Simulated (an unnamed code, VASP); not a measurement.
One calculation of TiO, two programs

```
CELL_PARAMETERS angstrom
2.85147 -0.01867 0.02528
-1.44190 2.50072 -0.01402
0.04936 -0.00310 5.63667
ATOMIC_POSITIONS crystal
Ti 0.36304 0.67074 0.25687
Ti 0.68647 0.33455 0.72170
O 0.01988 0.06817 0.99151
O 0.05800 0.02437 0.49667
```

Change from the starting cell: all atoms moved at random (sigma 0.07 Å), cell strained at random (1 %).

Alike in both runs: task single point; functional PBEsol; k mesh 12 × 12 × 6; occupations gaussian, width 0.1 eV; no spin polarisation.

|  | VASP | unnamed code |
| --- | --- | --- |
| version | VASP 6.6.1 | unnamed code |
| potentials or method | VASP PAW PBE potentials, release 64 (Ti_sv, O), cutoff 520 eV | scalar-relativistic, plane waves, PAW |
| valence electrons in the cell | 36 | 36 |

The unnamed code gave:

* gap on the k mesh at the Fermi level (eV): none
* pressure (GPa): -10.0
* traceless stress, the component that is largest in VASP (GPa): -4.03
* rms of the force components (eV/Å): 1.027

Task: Which values does VASP return?

Result: gap on the k mesh at the Fermi level (eV): none; pressure (GPa): -9.4; traceless stress, the component that is largest in VASP (GPa): -3.95; rms of the force components (eV/Å): 1.038.

VASP's potentials were made for PBE, not for PBEsol. Atom by atom the forces differ by 0.011 eV/Å (rms over components). A gap of «none» marks a metal or a gap that the smearing closes.

Time and hardware:

- unnamed code: 41 s of wall time on 1 thread of an Intel Xeon Platinum 8259CL (Skylake/Cascade Lake), started by `dft run input.yaml --threads 1 --pin off --max-ram 2560MiB --backend cpu --events-out ev --progress --plain --runs-dir out`.

Each time is that of a single run on a shared host, so it is rough. A run may also have computed things that aren't shown. The unnamed code was a development build.
